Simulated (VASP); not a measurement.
Crystal: Ca2I.

```
Ca I
1.0
     0.00000    3.64487    3.64487
     3.64487    0.00000    3.64487
     3.64487    3.64487    0.00000
Ca I
2 1
Direct
  0.25000 0.25000 0.25000
  0.75000 0.75000 0.75000
  0.00000 0.00000 0.00000
```

| Item | Value |
| --- | --- |
| Program | VASP 6.6.1 |
| Task | relaxation of cell and atoms |
| Functional | PBE |
| Potentials or basis | VASP PAW PBE potentials, release 64 (Ca_sv, I) |
| Cutoff | 600 eV |
| k mesh | 4 × 4 × 4 |
| Occupations | gaussian, width 0.1 eV |
| Spin | no spin polarisation |

At the start: pressure 4.6 GPa; volume 32.28 Å³/atom.

Task: Where does the relaxation end?

Result: Over 3 steps the energy falls by 97.4 meV/atom and the volume is 40.33 Å³/atom (+24.9 %); space group Fm-3m (No. 225, to 0.1 Å) before and after.

Step by step:
```csv
step,energy change (eV),largest force (eV/Å),pressure (GPa),volume (Å³)
1,0.0000,0.0000,4.58,96.84
2,-0.2494,0.0000,1.49,110.37
3,-0.2921,0.0000,-0.07,120.98
```

Final structure:
```xyz
3
Lattice="0.0000 3.9255 3.9255 3.9255 0.0000 3.9255 3.9255 3.9255 0.0000" Properties=species:S:1:pos:R:3 pbc="T T T"
Ca    1.9627    1.9627    1.9627
Ca    5.8882    5.8882    5.8882
I     0.0000    0.0000    0.0000
```

Caveat: the k points lie up to 0.35 Å⁻¹ apart in the final cell, too coarse for converged energies and pressures of a metal; the volume moved by over 15 % at a fixed basis, so the end points are rough.

Timing: the PBE cell relaxation behind this (3 atoms in its input) needed 49 s of wall time on one MPI rank of Intel Xeon Platinum 8488C (Sapphire Rapids). Command: `mpirun -np 1 vasp_std > vasp.out`. The host was shared with other jobs.
